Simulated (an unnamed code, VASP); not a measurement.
## TiCo3 in VASP and in the unnamed code

Contents of POSCAR:

```
TiCo3
1.0
    3.6140000000      0.0000000000      0.0000000000
    0.0000000000      3.6140000000      0.0000000000
    0.0000000000      0.0000000000      3.6140000000
Ti Co
1 3
Direct
    0.0000000000      0.0000000000      0.0000000000
    0.0000000000      0.5000000000      0.5000000000
    0.5000000000      0.0000000000      0.5000000000
    0.5000000000      0.5000000000      0.0000000000
```

The input INCAR.step1:

```
SYSTEM = TiCo3
ALGO = Normal ; EDIFF = 1E-4
ENCUT = 520 ; GGA = PE
ISMEAR = 0 ; ISPIN = 2
LASPH = .True. ; LCHARG = .False.
LMAXMIX = 4 ; LREAL = .False.
LWAVE = .True. ; MAGMOM = -0.74 1.48 1.48 1.48
NBANDS = 32 ; NELM = 150
PREC = Accurate ; SIGMA = 0.1
```

Contents of INCAR.step2:

```
SYSTEM = TiCo3
ALGO = Normal ; EDIFF = 1E-6
ENCUT = 520 ; ISIF = 2
ISMEAR = 0 ; ISPIN = 2
ISTART = 1 ; LASPH = .True.
LCHARG = .False. ; LMAXMIX = 4
LMIXTAU = .True. ; LORBIT = 11
LREAL = .False. ; LWAVE = .False.
MAGMOM = -0.74 1.48 1.48 1.48 ; METAGGA = R2SCAN
NBANDS = 32 ; NELM = 150
PREC = Accurate ; SIGMA = 0.1
```

KPOINTS

```
k-points
0
Gamma
  12 12 12
  0 0 0
```

Input for the unnamed code:

```yaml
crystal:
  lattice:
    - [3.614, 0.0, 0.0]
    - [0.0, 3.614, 0.0]
    - [0.0, 0.0, 3.614]
  atoms:
    - { symbol: Ti, position: [0.0, 0.0, 0.0], spin: -0.74 }
    - { symbol: Co, position: [0.0, 0.5, 0.5], spin: 1.48 }
    - { symbol: Co, position: [0.5, 0.0, 0.5], spin: 1.48 }
    - { symbol: Co, position: [0.5, 0.5, 0.0], spin: 1.48 }
basis:
  ecutwfc: 520
kpoints:
  mp_grid: { grid: [12, 12, 12] }
hamiltonian:
  xc: r2scan
scf:
  occupations: { method: gaussian, width: 0.1 }
output:
  forces: true
  stress: true
  eigenvalues: true
  populations: true
magnetization:
  spin_polarized: true
```

Alike in both runs: task single point; functional r2SCAN; k mesh 12 × 12 × 12; occupations gaussian, width 0.1 eV; collinear spin.

```csv
,VASP,unnamed code
version,VASP 6.6.1,unnamed code
potentials or method,"VASP PAW PBE potentials, release 64 (Ti_sv, Co)","scalar-relativistic, plane waves, PAW"
plane-wave cutoff (eV),520,520
valence electrons in the cell,39,63
```

VASP gave:

* gap on the k mesh at the Fermi level (eV): none
* pressure (GPa): -3.9
* net moment per atom (μB): 0.71
* size of the moment on the site where the two differ most (μB): 0.73

Task: Estimate the unnamed code's values.

Result: gap on the k mesh at the Fermi level (eV): none; pressure (GPa): -4.3; net moment per atom (μB): 0.71; size of the moment on the site where the two differ most (μB): 0.68.

VASP's potentials were made for PBE, not for r2SCAN. Site moments also hang on the region over which each program counts them. A gap of «none» marks a metal or a gap that the smearing closes. With one functional, cell and mesh, what is left measures potentials, basis and numerics. VASP's potentials hold 39 valence electrons a cell and the unnamed code's 63, so a difference there can come from the potentials and not from the codes. The unnamed code's warnings: stability check not made.

Cost of the runs:

- unnamed code: 188 s of wall time on 1 thread of an Intel Xeon at 2.5 GHz (Skylake/Cascade Lake), started by `dft run input.yaml --threads 1 --pin off --max-ram 2560MiB --backend cpu --events-out ev --progress --plain --runs-dir out`.

Each run was timed once on a host shared with other jobs, which can slow it. A run may also have computed things that aren't shown. The unnamed code was a development build.
